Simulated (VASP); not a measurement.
## WS2 (v_ha.b): single point with PBEsol+D3(BJ)

WS2 (v_ha.b), a slab with vacuum:

```
CELL_PARAMETERS angstrom
3.11688 0.00000 0.00000
-1.55844 2.69930 0.00000
0.00000 0.00000 24.46000
ATOMIC_POSITIONS crystal
S 0.00000 0.00000 0.55618
S 0.00000 0.00000 0.68475
W 0.33333 0.66667 0.62036
```

```json
{
 "Program": "VASP 6.6.1",
 "Task": "single point",
 "Functional": "PBEsol",
 "Dispersion": "D3(BJ)",
 "Potentials or basis": "VASP PAW PBE potentials, release 64 (S, W_sv)",
 "Cutoff": "400 eV",
 "k mesh": "12 × 12 × 1",
 "Occupations": "gaussian, width 0.04 eV",
 "Spin": "no spin polarisation",
 "Dipole correction": "yes",
 "Further INCAR settings": "ALGO = Normal; EDIFF = 1e-06; NBANDS = 20; NELMDL = -8"
}
```

| Item | Value |
| --- | --- |
| Largest force | 0.122 eV/Å |
| Band gap on the k mesh | 1.99 eV, indirect (least direct gap 2.07 eV) |
| Dispersion energy per atom | -0.253 eV |

Forces in eV/Å, atoms in the order of the input:
```
S    0.000  0.000 -0.122
S    0.000  0.000  0.029
W    0.000  0.000  0.093
```

Levels at points of the mesh, in eV from the valence-band top:
```
           k point  band 10  band 11  band 12  band 13  band 14  band 15  band 16  band 17
(0.00, 0.00, 0.00)    -2.30    -1.51    -1.51    -0.24     3.07     3.07     3.22     3.22
(0.50, 0.00, 0.00)    -3.44    -2.27    -1.12    -0.99     3.14     3.50     4.11     4.92
```

Wall time 2 min on 1 thread of Intel Xeon 8259CL (shared host), peak memory 0.26 GiB.

Caveat: the PAW data sets were made with another functional, which shifts forces and pressure a little; spin-orbit coupling is left out, which moves the levels of the heavy elements.
